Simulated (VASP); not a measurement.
# B2N3O (R-3m) in VASP: notebook, part 2 of 2

VASP 6.6.1. Earlier steps stand in the parts before.

## Step 4: Single point, PBE, collinear spin, ferromagnetic start

Contents of INCAR:

```
SYSTEM = B2N3O
  PREC = Accurate
  ENCUT = 520
  EDIFF = 1E-7
  ISMEAR = 0
  SIGMA = 0.1
  LREAL = .FALSE.
  LASPH = .TRUE.
  NELM = 150
  ALGO = Normal
  ISIF = 2
  LWAVE = .FALSE.
  LCHARG = .FALSE.
  ISPIN = 2
  MAGMOM = 0 0 1 1 1 1
  LORBIT = 11
  GGA = PE
  NBANDS = 26
```

Contents of KPOINTS:

```
Automatic mesh
0
G
  6 6 6
  0 0 0
```

Contents of POSCAR:

```
B2N3O
1.0
    2.1751765400      1.2558387600      3.5742176100
   -2.1751765400      1.2558387600      3.5742176100
    0.0000000000     -2.5116775200      3.5742176100
B N O
2 3 1
Direct
    0.1246800000      0.1246800000      0.1246800000
    0.8753200000      0.8753200000      0.8753200000
    0.0000000000      0.5000000000      0.5000000000
    0.5000000000      0.5000000000      0.0000000000
    0.5000000000      0.0000000000      0.5000000000
    0.5000000000      0.5000000000      0.5000000000
```

Started as:

```bash
cat potpaw_PBE.64/B/POTCAR potpaw_PBE.64/N/POTCAR potpaw_PBE.64/O/POTCAR > POTCAR
mpirun -np 1 vasp_std > vasp.out
```

Run time: 2.2 min. Hardware: 1 thread of Intel Xeon 6975P-C (Granite Rapids), shared host; peak memory 0.24 GiB.

It converged, with:

```
Free energy                                           : -22.4661 eV
Pressure                                              : -14.7 GPa
Largest force                                         : 0.094 eV/Å
Net moment                                            : 0.00 μB per cell
Valence electrons inside the program's atomic spheres : B 1.27; N 3.28; O 4.69
```

Forces on the atoms (eV/Å):
```
B    0.000  0.000  0.094
B    0.000  0.000 -0.094
N    0.000  0.000  0.000
N    0.000  0.000  0.000
N    0.000  0.000  0.000
O    0.000  0.000  0.000
```

Stress tensor (GPa, compression positive):
```
-16.40   0.00   0.00
  0.00 -16.40   0.00
  0.00   0.00 -11.28
```

Levels at points of the mesh, in eV from the Fermi level:
Spin up:
| k point | band 11 | band 12 | band 13 | band 14 | band 15 | band 16 | band 17 | band 18 |
| --- | --- | --- | --- | --- | --- | --- | --- | --- |
| (0.00, 0.00, 0.00) | -3.20 | -0.70 | 0.29 | 0.45 | 0.45 | 1.38 | 1.38 | 1.53 |
| (0.50, 0.00, 0.00) | -1.84 | -1.79 | -1.10 | -0.68 | 0.44 | 1.35 | 1.58 | 2.29 |
| (0.50, 0.50, 0.00) | -1.50 | -1.35 | -0.80 | -0.68 | 0.27 | 0.61 | 1.95 | 2.86 |
| (0.50, 0.50, 0.50) | -2.57 | -1.91 | -0.93 | -0.93 | 0.65 | 2.14 | 2.35 | 2.64 |
Spin down:
```
           k point  band 11  band 12  band 13  band 14  band 15  band 16  band 17  band 18
(0.00, 0.00, 0.00)    -3.20    -0.70     0.29     0.45     0.45     1.38     1.38     1.53
(0.50, 0.00, 0.00)    -1.84    -1.79    -1.10    -0.68     0.44     1.35     1.58     2.29
(0.50, 0.50, 0.00)    -1.50    -1.35    -0.80    -0.68     0.27     0.61     1.95     2.86
(0.50, 0.50, 0.50)    -2.57    -1.91    -0.93    -0.93     0.65     2.14     2.35     2.64
```

Caveat: the stress differs along the axes, from -16 to -11 GPa.

## Step 5: Single point, PBE, collinear spin, ferromagnetic start

This run uses another cell than the first one, of 11.22 Å³/atom.

Contents of INCAR:

```
PREC = Accurate ; ENCUT = 520
EDIFF = 1E-6 ; ISMEAR = 0
SIGMA = 0.1 ; LREAL = F
LASPH = T ; NELM = 150
ALGO = Normal ; ISIF = 2
LWAVE = F ; LCHARG = F
ISPIN = 2 ; MAGMOM = 0 0 1 1 1 1
LORBIT = 11 ; GGA = PE
NBANDS = 26
```

Contents of KPOINTS:

```
regular mesh
0
Gamma
  6 6 6
```

Contents of POSCAR:

```
B2N3O
1.0
    2.0622757474      1.1906554579      4.5703000907
   -2.0622757474      1.1906554579      4.5703000907
    0.0000000000     -2.3813109158      4.5703000907
B N O
2 3 1
Direct
    0.4012983305      0.4012983305      0.4012983305
    0.5987016695      0.5987016695      0.5987016695
    0.0000000000      0.5000000000      0.5000000000
    0.5000000000      0.5000000000      0.0000000000
    0.5000000000      0.0000000000      0.5000000000
    0.5000000000      0.5000000000      0.5000000000
```

Started as:

```bash
cat potpaw_PBE.64/B/POTCAR potpaw_PBE.64/N/POTCAR potpaw_PBE.64/O/POTCAR > POTCAR
mpirun -np 1 vasp_std > vasp.out
```

It took 3.5 min on 1 thread of Intel Xeon 6975P-C (Granite Rapids), shared host; peak memory 0.32 GiB.

Results (log left out):

```yaml
Free_energy: -42.9114 eV
Pressure: 0.0 GPa
Largest_force: 0.007 eV/Å
Net_moment: 0.00 μB per cell
Valence_electrons_inside_the_program's_atomic_spheres: B 2.10; N 3.66; O 5.30
```

Forces on the atoms (eV/Å):
```
B    0.000  0.000 -0.007
B    0.000  0.000  0.007
N    0.000  0.000  0.000
N    0.000  0.000  0.000
N    0.000  0.000  0.000
O    0.000  0.000  0.000
```

Stress tensor (GPa, compression positive):
```
-0.05  0.00  0.00
 0.00 -0.05  0.00
 0.00  0.00  0.16
```

Levels at points of the mesh, in eV from the Fermi level:
Spin up:
```tsv
k point	band 11	band 12	band 13	band 14	band 15	band 16
(0.00, 0.00, 0.00)	-3.64	-1.28	-1.28	3.00	3.11	3.11
(0.50, 0.00, 0.00)	-2.03	-1.55	-1.51	-1.18	-0.44	3.11
(0.50, 0.50, 0.00)	-2.86	-1.72	-1.12	-1.12	-0.67	3.11
(0.50, 0.50, 0.50)	-3.43	-2.67	-2.67	3.00	3.10	3.10
```
Spin down:
| k point | band 11 | band 12 | band 13 | band 14 | band 15 | band 16 |
| --- | --- | --- | --- | --- | --- | --- |
| (0.00, 0.00, 0.00) | -3.64 | -1.28 | -1.28 | 3.00 | 3.11 | 3.11 |
| (0.50, 0.00, 0.00) | -2.03 | -1.55 | -1.51 | -1.18 | -0.44 | 3.11 |
| (0.50, 0.50, 0.00) | -2.86 | -1.72 | -1.12 | -1.12 | -0.67 | 3.11 |
| (0.50, 0.50, 0.50) | -3.43 | -2.67 | -2.67 | 3.00 | 3.10 | 3.10 |

## Step 6: Single point, PBE

This run uses another cell than the first one, of 11.36 Å³/atom.

Contents of INCAR:

```
SYSTEM = B2N3O
  PREC = Accurate
  ENCUT = 520
  EDIFF = 1E-6
  ISMEAR = 0
  SIGMA = 0.1
  LREAL = .False.
  LASPH = .True.
  NELM = 60
  ALGO = Normal
  ISIF = 2
  LWAVE = .False.
  LCHARG = .False.
  GGA = PE
  NBANDS = 22
```

Contents of KPOINTS:

```
regular mesh
0
Gamma
  12 12 12
  0 0 0
```

Contents of POSCAR:

```
B2N3O
1.0
    2.0800961150      1.2009440519      4.5489441672
   -2.0800961150      1.2009440519      4.5489441672
    0.0000000000     -2.4018881038      4.5489441672
B N O
2 3 1
Direct
    0.4006408128      0.4006408128      0.4006408128
    0.5993591872      0.5993591872      0.5993591872
    0.0000000000      0.5000000000      0.5000000000
    0.5000000000      0.5000000000      0.0000000000
    0.5000000000      0.0000000000      0.5000000000
    0.5000000000      0.5000000000      0.5000000000
```

Potentials or basis: VASP PAW PBE potentials, release 64 (B, N, O).

Started as:

```bash
cat potpaw_PBE.64/B/POTCAR potpaw_PBE.64/N/POTCAR potpaw_PBE.64/O/POTCAR > POTCAR
mpirun -np 1 vasp_std > vasp.out
```

OUTCAR:

```text
SYSTEM = B2N3O
   PREC = Accurate
   ENCUT = 520
   EDIFF = 1E-6
   ISMEAR = 0
   LREAL = .False.
   LASPH = .True.
   NELM = 60
   ISIF = 2
   GGA = PE

 ion  position               nearest neighbor table
   1  0.401  0.401  0.401-   6 1.36   4 1.51   5 1.51   3 1.51
   2  0.599  0.599  0.599-   6 1.36   4 1.51   5 1.51   3 1.51
   3  0.000  0.500  0.500-   1 1.51   2 1.51
   4  0.500  0.500  0.000-   1 1.51   2 1.51
   5  0.500  0.000  0.500-   1 1.51   2 1.51
   6  0.500  0.500  0.500-   1 1.36   2 1.36

  LATTYP: Found a trigonal (rhomboedric) cell.
 ALAT       =     5.1441189236
 COS(alpha) =     0.6729796335

  Lattice vectors:

 A1 = (   2.0800961150,   1.2009440519,   4.5489441672)
 A2 = (  -2.0800961150,   1.2009440519,   4.5489441672)
 A3 = (   0.0000000000,  -2.4018881038,   4.5489441672)

Analysis of symmetry for initial positions (statically):
=====================================================================
 Subroutine PRICEL returns:
 Original cell was already a primitive cell.
[... 180 lines left out ...]

 val. band max:        0.7157351743   @ k =  -0.4167   0.5000   0.1667
 cond. band min:       0.8346763004   @ k =  -0.2500   0.3333   0.0833
 fundamental gap:      0.1189411261
 Fermi energy:         0.7906210257

 k-point     1 :       0.0000    0.0000    0.0000
  band No.  band energies     occupation
      1     -19.3212      2.00000
      2     -17.6356      2.00000
      3     -11.9906      2.00000
      4     -11.9906      2.00000
      5     -11.2301      2.00000
      6      -8.4297      2.00000
[... 589 lines left out ...]
     21      12.3795      0.00000
     22      13.0182      0.00000

 [... further k-points ...]

------------------------ aborting loop because EDIFF is reached ----------------------------------------

  FORCE on cell =-STRESS in cart. coord.  units (eV):
  Direction    XX          YY          ZZ          XY          YZ          ZX
  --------------------------------------------------------------------------------------
  -------------------------------------------------------------------------------------
  Total       -0.0285744     -0.0285744     -0.0218419     -0.0000000      0.0000000      0.0000000
  in kB       -0.6714599     -0.6714599     -0.5132555     -0.0000000      0.0000000      0.0000000
  external PRESSURE =      -0.6187251 kB  Pullay stress =       0.0000000 kB

 VOLUME and BASIS-vectors are now :
 -----------------------------------------------------------------------------
  energy-cutoff  :      520.00
  volume of cell :       68.18
      direct lattice vectors                 reciprocal lattice vectors
     2.080096115  1.200944052  4.548944167     0.240373508  0.138779710  0.073277077
    -2.080096115  1.200944052  4.548944167    -0.240373508  0.138779710  0.073277077
     0.000000000 -2.401888104  4.548944167     0.000000000 -0.277559419  0.073277077

 POSITION                                       TOTAL-FORCE (eV/Angst)
 -----------------------------------------------------------------------------------
      0.00000      0.00000      5.46748        -0.000000      0.000000      0.013694
      0.00000      0.00000      8.17935        -0.000000     -0.000000     -0.013694
     -1.04005     -0.60047      4.54894        -0.000000      0.000000      0.000000
      0.00000      1.20094      4.54894         0.000000      0.000000      0.000000
      1.04005     -0.60047      4.54894        -0.000000      0.000000      0.000000
      0.00000      0.00000      6.82342         0.000000      0.000000      0.000000
 -----------------------------------------------------------------------------------
    total drift:                               -0.000000      0.000000     -0.000000

  FREE ENERGIE OF THE ION-ELECTRON SYSTEM (eV)
  ---------------------------------------------------
  free  energy   TOTEN  =       -42.7651114582 eV

  energy  without entropy=      -42.7568791957  energy(sigma->0) =      -42.76099533
```

OSZICAR:

```text
N       E                     dE             d eps       ncg     rms          rms(c)
DAV:   1     0.131674793621E+03    0.13167E+03   -0.13812E+04  8316   0.110E+03
DAV:   2    -0.360364733411E+02   -0.16771E+03   -0.16181E+03 11432   0.268E+02
DAV:   3    -0.451330971215E+02   -0.90966E+01   -0.89837E+01 10478   0.622E+01
DAV:   4    -0.452447576268E+02   -0.11166E+00   -0.11159E+00 10472   0.764E+00
DAV:   5    -0.452462992473E+02   -0.15416E-02   -0.15415E-02 10696   0.833E-01    0.108E+01
DAV:   6    -0.430347009986E+02    0.22116E+01   -0.52323E+00 10272   0.166E+01    0.503E+00
DAV:   7    -0.428045200554E+02    0.23018E+00   -0.56028E-01 10518   0.499E+00    0.270E+00
DAV:   8    -0.427640578430E+02    0.40462E-01   -0.18810E-01 10392   0.307E+00    0.532E-01
DAV:   9    -0.427660073182E+02   -0.19495E-02   -0.38730E-02 10114   0.182E+00    0.296E-01
DAV:  10    -0.427647436304E+02    0.12637E-02   -0.83308E-03 10110   0.824E-01    0.594E-02
DAV:  11    -0.427650832953E+02   -0.33966E-03   -0.15357E-03  8962   0.287E-01    0.530E-02
DAV:  12    -0.427650984148E+02   -0.15119E-04   -0.10181E-04  9912   0.819E-02    0.194E-02
DAV:  13    -0.427651109121E+02   -0.12497E-04   -0.36753E-05  8924   0.431E-02    0.460E-03
DAV:  14    -0.427651114582E+02   -0.54613E-06   -0.16803E-06  8472   0.100E-02
   1 F= -.42765111E+02 E0= -.42760995E+02  d E =-.823226E-02
```

Run time: 6.6 min. Hardware: 1 thread of Intel Xeon 6975P-C (Granite Rapids), shared host; peak memory 0.4 GiB.

What came out:

| Quantity | Value |
| --- | --- |
| Free energy | -42.7651 eV |
| Pressure | -0.1 GPa |
| Largest force | 0.014 eV/Å |
| Band gap on the k mesh | zero (an odd number of electrons rules out a gap without spin polarisation) |

Forces on the atoms (eV/Å):
```
B    0.000  0.000  0.014
B    0.000  0.000 -0.014
N    0.000  0.000  0.000
N    0.000  0.000  0.000
N    0.000  0.000  0.000
O    0.000  0.000  0.000
```

Levels at points of the mesh, in eV from the Fermi level:
```csv
k point,band 9,band 10,band 11,band 12,band 13,band 14,band 15,band 16,band 17,band 18
"(0.00, 0.00, 0.00)",-3.70,-3.23,-3.23,-0.89,-0.89,3.19,3.26,3.26,5.10,7.47
"(0.50, 0.00, 0.00)",-3.70,-2.65,-1.65,-1.23,-1.20,-0.89,-0.11,3.28,7.45,8.54
"(0.50, 0.50, 0.00)",-3.87,-3.06,-2.47,-1.44,-0.83,-0.77,-0.35,3.28,8.35,8.92
"(0.50, 0.50, 0.50)",-4.77,-3.02,-3.02,-2.30,-2.30,3.19,3.26,3.26,7.50,7.62
```

Caveat: an odd number of electrons without spin polarisation forces a metal; a magnetic or distorted state may lie lower.

## Step 7: Summary

| spin | cell | k mesh | gap on the mesh (eV) | pressure (GPa) | moment (μB) | largest force (eV/Å) |
| --- | --- | --- | --- | --- | --- | --- |
| off | a = 4.368 Å, angles 59.7°, 6 atoms, atomic positions A | 6 × 6 × 6 | none | -14.7 | - | 0.09 |
| off | a = 5.153 Å, angles 47.2°, 6 atoms, atomic positions B | 6 × 6 × 6 | none | 0.0 | - | 0.01 |
| collinear, ferromagnetic start | a = 4.368 Å, angles 59.7°, 6 atoms, atomic positions A | 6 × 6 × 6 | none | -14.7 | 0.00 | 0.09 |
| collinear, ferromagnetic start | a = 5.153 Å, angles 47.2°, 6 atoms, atomic positions B | 6 × 6 × 6 | none | 0.0 | 0.00 | 0.01 |
| off | a = 5.144 Å, angles 47.7°, 6 atoms, atomic positions C | 12 × 12 × 12 | none | -0.1 | - | 0.01 |

Alike in all rows: task single point; level PBE; potentials or basis VASP PAW PBE potentials, release 64 (B, N, O); cutoff (eV) 520; smearing gaussian 0.1 eV.

Caveats: an odd number of electrons without spin polarisation forces a metal (at least some runs); a magnetic or distorted state may lie lower (at least some runs); the stress differs along the axes, from -16 to -11 GPa (at least some runs).

Absolute energies hang on the potentials; compare differences alone.

The gap in the log of VASP goes by the Fermi energy; the results here count the filled bands.